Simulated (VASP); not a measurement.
# V4O in VASP: further runs

Runs on V4O. Level: PBE. Tasks: single point.

All numbers are computed with VASP 6.6.1; they aren't measurements. Logs are shortened: lines on timing, memory, paths and dates and some standing lists are left out, and cuts for length are marked.

### 1 The cell of the first run

The cell holds a slab with vacuum, 5 atoms: a = 2.997 Å, b = 2.997 Å, c = 21.333 Å, α = 90.00°, β = 90.00°, γ = 90.00°.

### 2 Single point, PBE

Contents of INCAR:

```
SYSTEM = V4O
PREC = Accurate ; ENCUT = 520
EDIFF = 1E-7 ; ISMEAR = 0
SIGMA = 0.1 ; LREAL = .False.
LASPH = .True. ; NELM = 80
ALGO = Normal ; ISIF = 2
LWAVE = .False. ; LCHARG = .True.
LDIPOL = .True. ; IDIPOL = 3
DIPOL = 0.5 0.5 0.319 ; GGA = PE
LELF = .True. ; LVHAR = .True.
LVACPOTAV = .True. ; NBANDS = 37
```

Contents of KPOINTS:

```
Automatic mesh
0
Gamma
  9 9 1
  0 0 0
```

Contents of POSCAR:

```
V4O
1.0
    2.9971751491      0.0000000000      0.0000000000
    0.0000000000      2.9971751491      0.0000000000
    0.0000000000      0.0000000000     21.3333819395
V O
4 1
Direct
    0.5000000000      0.5000000000      0.1874995728
    0.0000000000      0.0000000000      0.2577457053
    0.5000000000      0.5000000000      0.3267158760
    0.0000000000      0.0000000000      0.3906263884
    0.5000000000      0.5000000000      0.4318762944
```

Potentials or basis: VASP PAW PBE potentials, release 64 (V_sv, O).

The run is started by

```console
$ cat potpaw_PBE.64/V_sv/POTCAR potpaw_PBE.64/O/POTCAR > POTCAR
$ mpirun -np 1 vasp_std > vasp.out
```

OUTCAR:

```text
SYSTEM = V4O
   PREC = Accurate
   ENCUT = 520
   EDIFF = 1E-7
   ISMEAR = 0
   LREAL = .False.
   LASPH = .True.
   NELM = 80
   ISIF = 2
   GGA = PE

 ion  position               nearest neighbor table
   1  0.500  0.500  0.187-   2 2.60   2 2.60   2 2.60   2 2.60
   2  0.000  0.000  0.258-   3 2.58   3 2.58   3 2.58   3 2.58   1 2.60   1 2.60   1 2.60   1 2.60
                             4 2.83
   3  0.500  0.500  0.327-   5 2.24   4 2.52   4 2.52   4 2.52   4 2.52   2 2.58   2 2.58   2 2.58
                             2 2.58
   4  0.000  0.000  0.391-   5 2.29   5 2.29   5 2.29   5 2.29   3 2.52   3 2.52   3 2.52   3 2.52
                             2 2.83
   5  0.500  0.500  0.432-   3 2.24   4 2.29   4 2.29   4 2.29   4 2.29

  LATTYP: Found a simple tetragonal cell.
 ALAT       =     2.9971751491
 C/A-ratio  =     7.1178295823

  Lattice vectors:

 A1 = (   2.9971751491,   0.0000000000,   0.0000000000)
 A2 = (   0.0000000000,   2.9971751491,   0.0000000000)
 A3 = (   0.0000000000,   0.0000000000,  21.3333819395)

Analysis of symmetry for initial positions (statically):
=====================================================================
 Subroutine PRICEL returns:
 Original cell was already a primitive cell.

 Routine SETGRP: Setting up the symmetry group for a
 simple tetragonal supercell.

 Subroutine GETGRP returns: Found  8 space group operations
 (whereof  8 operations were pure point group operations)
 out of a pool of 16 trial point group operations.

The static configuration has the point symmetry C_4v.

Analysis of symmetry for dynamics (positions and initial velocities):
=====================================================================
 Subroutine PRICEL returns:
 Original cell was already a primitive cell.

 Routine SETGRP: Setting up the symmetry group for a
 simple tetragonal supercell.

 Subroutine GETGRP returns: Found  8 space group operations
 (whereof  8 operations were pure point group operations)
 out of a pool of 16 trial point group operations.

The dynamic configuration has the point symmetry C_4v.

 Subroutine INISYM returns: Found  8 space group operations
 (whereof  8 operations are pure point group operations),
 and found     1 'primitive' translations

----------------------------------------------------------------------------------------

                                     Primitive cell

  volume of cell :     191.6390

  direct lattice vectors                    reciprocal lattice vectors
     2.997175149  0.000000000  0.000000000     0.333647501  0.000000000  0.000000000
     0.000000000  2.997175149  0.000000000     0.000000000  0.333647501  0.000000000
     0.000000000  0.000000000 21.333381940     0.000000000  0.000000000  0.046874893

  length of vectors
     2.997175149  2.997175149 21.333381940     0.333647501  0.333647501  0.046874893

  position of ions in fractional coordinates (direct lattice)
     0.500000000  0.500000000  0.187499573
     0.000000000  0.000000000  0.257745705
     0.500000000  0.500000000  0.326715876
     0.000000000  0.000000000  0.390626388
     0.500000000  0.500000000  0.431876294

  ion indices of the primitive-cell ions
   primitive index   ion index
                 1           1
                 2           2
                 3           3
                 4           4
                 5           5

----------------------------------------------------------------------------------------

 KPOINTS: Automatic mesh

Automatic generation of k-mesh.
 Grid dimensions read from file:
 generate k-points for:    9    9    1

 Generating k-lattice:

  Cartesian coordinates                     Fractional coordinates (reciprocal lattice)
     0.037071945  0.000000000  0.000000000     0.111111111  0.000000000  0.000000000
     0.000000000  0.037071945  0.000000000     0.000000000  0.111111111  0.000000000
     0.000000000  0.000000000  0.046874893     0.000000000  0.000000000  1.000000000

  Length of vectors
     0.037071945  0.037071945  0.046874893

  Shift w.r.t. Gamma in fractional coordinates (k-lattice)
     0.000000000  0.000000000  0.000000000

 Subroutine IBZKPT returns following result:
 ===========================================

 Found     15 irreducible k-points:

 Following reciprocal coordinates:
            Coordinates               Weight
  0.000000  0.000000  0.000000      1.000000
  0.111111  0.000000  0.000000      4.000000
  0.222222  0.000000  0.000000      4.000000
  0.333333  0.000000  0.000000      4.000000
  0.444444  0.000000  0.000000      4.000000
  0.111111  0.111111  0.000000      4.000000
  0.222222  0.111111  0.000000      8.000000
  0.333333  0.111111  0.000000      8.000000
  0.444444  0.111111  0.000000      8.000000
  0.222222  0.222222  0.000000      4.000000
  0.333333  0.222222  0.000000      8.000000
  0.444444  0.222222  0.000000      8.000000
  0.333333  0.333333  0.000000      4.000000
  0.444444  0.333333  0.000000      8.000000
  0.444444  0.444444  0.000000      4.000000
   k-points           NKPTS =     15   k-points in BZ     NKDIM =     15   number of bands    NBANDS=     37
   number of dos      NEDOS =    301   number of ions     NIONS =      5
   total plane-waves  NPLWV =  92160
   dimension x,y,z NGX =    24 NGY =   24 NGZ =  160
   dimension x,y,z NGXF=    48 NGYF=   48 NGZF=  320
   ions per type =               4   1
   NGX,Y,Z   is equivalent  to a cutoff of  13.31, 13.31, 12.47 a.u.
   NGXF,Y,Z  is equivalent  to a cutoff of  26.62, 26.62, 24.94 a.u.
 SYSTEM =  V4O
   PREC   = accura    normal or accurate (medium, high low for compatibility)
   ISTART =      0    job   : 0-new  1-cont  2-samecut
   ICHARG =      2    charge: 1-file 2-atom 10-const
   ISPIN  =      1    spin polarized calculation?
   LNONCOLLINEAR =      F non collinear calculations
   LSORBIT =      F    spin-orbit coupling
   LASPH  =      T    aspherical Exc in radial PAW
   ENCUT  =  520.0 eV  38.22 Ry    6.18 a.u.   5.57  5.57 39.67*2*pi/ulx,y,z
   NELM   =     80;   NELMIN=  2; NELMDL= -5     # of ELM steps
   EDIFF  = 0.1E-06   stopping-criterion for ELM
   LREAL  =      F    real-space projection
   EDIFFG = 0.1E-05   stopping-criterion for IOM
   NSW    =      0    number of steps for IOM
   IBRION =     -1    ionic relax: 0-MD 1-quasi-New 2-CG
   NFREE  =      0    steps in history (QN), initial steepest desc. (CG)
   ISIF   =      2    stress and relaxation
   ISYM   =      2    0-nonsym 1-usesym 2-fastsym
   POTIM  = 0.5000    time-step for ionic-motion
   TEBEG  =    0.0;   TEEND  =   0.0 temperature during run
   PSTRESS=    0.0 pullay stress
   NELECT =      58.0000    total number of electrons
   NUPDOWN=      -1.0000    fix difference up-down
   EMIN   =  10.00;   EMAX   =-10.00  energy-range for DOS
   EFERMI =   0.00;   METHOD = LEGACY
   ISMEAR =     0;   SIGMA  =   0.10  broadening in eV -4-tet -1-fermi 0-gaus
   EFERMI_NEDOS =   21; number of points for ismear=-14 and -15
   IALGO  =     38    algorithm
   IMIX   =      4    mixing-type and parameters
     AMIX     =   0.40;   BMIX     =  1.00
     AMIX_MAG =   1.60;   BMIX_MAG =  1.00
  volume/ion in A,a.u.               =      38.33       258.65
  Fermi-wavevector in a.u.,A,eV,Ry     =   1.099148  2.077089 16.437557  1.208126
  Thomas-Fermi vector in A             =   2.235538
   LORBIT       =      0    0 simple, 1 ext, 2 COOP (PROOUT), +10 PAW based schemes
   GGA     = PE    functional components
   LHFCALC =     F    Hartree Fock is set to
   AEXX    =    0.0000 exact exchange contribution
   IVDW    =     0    specifies the selected vdW correction
   LEPSILON=     F    determine dielectric tensor
   LRPA    =     F    only Hartree local field effects (RPA)
 non-spin polarized calculation
 Gauss-broadening in eV      SIGMA  =   0.10
  energy-cutoff  :      520.00
  volume of cell :      191.64
 maximum number of plane-waves:      5215
 NGX is ok and might be reduce to    24
   NGX = 11   NGY = 11   NGZ = 79

 dipolmoment           0.000000      0.000000     -0.211574 electrons x Angstroem

 number of electron      57.9999985 magnetization

 dipolmoment           0.000000      0.000000      0.075376 electrons x Angstroem

 Free energy of the ion-electron system (eV)
  ---------------------------------------------------
  ext. energy  EPLUGINS =         0.00000000
  ---------------------------------------------------
  free energy    TOTEN  =       -42.14537383 eV

  energy without entropy =      -42.12622120  energy(sigma->0) =      -42.13579751

 E-fermi :  -0.1066     XC(G=0):  -4.9425

 val. band max:       -0.1137246321   @ k =   0.0000   0.0000   0.0000
 cond. band min:      -0.0323000168   @ k =   0.1111   0.0000   0.0000
 fundamental gap:      0.0814246153
 Fermi energy:        -0.1065829260

 k-point     1 :       0.0000    0.0000    0.0000
  band No.  band energies     occupation
      1     -64.9647      2.00000
      2     -64.4232      2.00000
      3     -63.9863      2.00000
      4     -63.8120      2.00000
      5     -38.8417      2.00000
      6     -38.8417      2.00000
[... 29 lines left out ...]
     36       1.1058      0.00000
     37       1.4652      0.00000

 k-point     2 :       0.1111    0.0000    0.0000
  band No.  band energies     occupation
      1     -64.9614      2.00000
      2     -64.4198      2.00000
      3     -63.9812      2.00000
      4     -63.8167      2.00000
      5     -38.8668      2.00000
      6     -38.8354      2.00000
[... 29 lines left out ...]
     36       1.2326      0.00000
     37       1.5756      0.00000

 k-point     3 :       0.2222    0.0000    0.0000
  band No.  band energies     occupation
      1     -64.9529      2.00000
      2     -64.4112      2.00000
      3     -63.9665      2.00000
      4     -63.8304      2.00000
      5     -38.9281      2.00000
      6     -38.8192      2.00000
[... 29 lines left out ...]
     36       1.4667      0.00000
     37       1.6941      0.00000

 k-point     4 :       0.3333    0.0000    0.0000
  band No.  band energies     occupation
      1     -64.9433      2.00000
      2     -64.4014      2.00000
      3     -63.9442      2.00000
      4     -63.8516      2.00000
      5     -38.9947      2.00000
      6     -38.8005      2.00000
[... 29 lines left out ...]
     36       1.6417      0.00000
     37       1.6502      0.00000
[... 323 lines left out ...]
      1     -64.9290      2.00000
      2     -64.3875      2.00000
      3     -63.9155      2.00000
      4     -63.8614      2.00000
      5     -38.9802      2.00000
      6     -38.9708      2.00000
[... 29 lines left out ...]
     36       2.0508      0.00000
     37       2.1561      0.00000

 k-point    14 :       0.4444    0.3333    0.0000
  band No.  band energies     occupation
      1     -64.9248      2.00000
      2     -64.3834      2.00000
      3     -63.9034      2.00000
      4     -63.8680      2.00000
      5     -39.0212      2.00000
      6     -38.9737      2.00000
[... 29 lines left out ...]
     36       2.0992      0.00000
     37       2.2307      0.00000

 k-point    15 :       0.4444    0.4444    0.0000
  band No.  band energies     occupation
      1     -64.9212      2.00000
      2     -64.3800      2.00000
      3     -63.8985      2.00000
      4     -63.8659      2.00000
      5     -39.0218      2.00000
      6     -39.0202      2.00000
[... 29 lines left out ...]
     36       2.2305      0.00000
     37       2.2549      0.00000

------------------------ aborting loop because EDIFF is reached ----------------------------------------

  FORCE on cell =-STRESS in cart. coord.  units (eV):
  Direction    XX          YY          ZZ          XY          YZ          ZX
  --------------------------------------------------------------------------------------
  -------------------------------------------------------------------------------------
  Total       -6.7212841     -6.7212841     -2.5302901      0.0000000      0.0000000      0.0000000
  in kB      -56.1925684    -56.1925684    -21.1542167      0.0000000      0.0000000      0.0000000
  external PRESSURE =     -44.5131179 kB  Pullay stress =       0.0000000 kB

 VOLUME and BASIS-vectors are now :
 -----------------------------------------------------------------------------
  energy-cutoff  :      520.00
  volume of cell :      191.64
      direct lattice vectors                 reciprocal lattice vectors
     2.997175149  0.000000000  0.000000000     0.333647501  0.000000000  0.000000000
     0.000000000  2.997175149  0.000000000     0.000000000  0.333647501  0.000000000
     0.000000000  0.000000000 21.333381940     0.000000000  0.000000000  0.046874893

 POSITION                                       TOTAL-FORCE (eV/Angst)
 -----------------------------------------------------------------------------------
      1.49859      1.49859      4.00000        -0.000000      0.000000      0.699842
      0.00000      0.00000      5.49859        -0.000000      0.000000     -0.634697
      1.49859      1.49859      6.96995        -0.000000     -0.000000     -0.906715
      0.00000      0.00000      8.33338        -0.000000      0.000000      3.673814
      1.49859      1.49859      9.21338         0.000000      0.000000     -2.832244
 -----------------------------------------------------------------------------------
    total drift:                                0.000000      0.000000      0.000747

  FREE ENERGIE OF THE ION-ELECTRON SYSTEM (eV)
  ---------------------------------------------------
  free  energy   TOTEN  =       -42.1453738263 eV

  energy  without entropy=      -42.1262212000  energy(sigma->0) =      -42.13579751

 vacuum level on the upper side and lower side of the slab         5.374         3.855
```

Run time: 4 min. Hardware: 1 thread of Intel Xeon Platinum 8375C at 2.90GHz (Ice Lake), shared host; peak memory 0.33 GiB.

Results:

```yaml
Free_energy: -42.1454 eV
Largest_force: 3.674 eV/Å
Band_gap_on_the_k_mesh: zero (filled and empty bands overlap)
```

Forces in eV/Å, atoms in the order of the input:
```
V    0.000  0.000  0.700
V    0.000  0.000 -0.635
V    0.000  0.000 -0.907
V    0.000  0.000  3.674
O    0.000  0.000 -2.832
```

Caveat: the run has no spin polarisation.

[end of part 1 of 3]
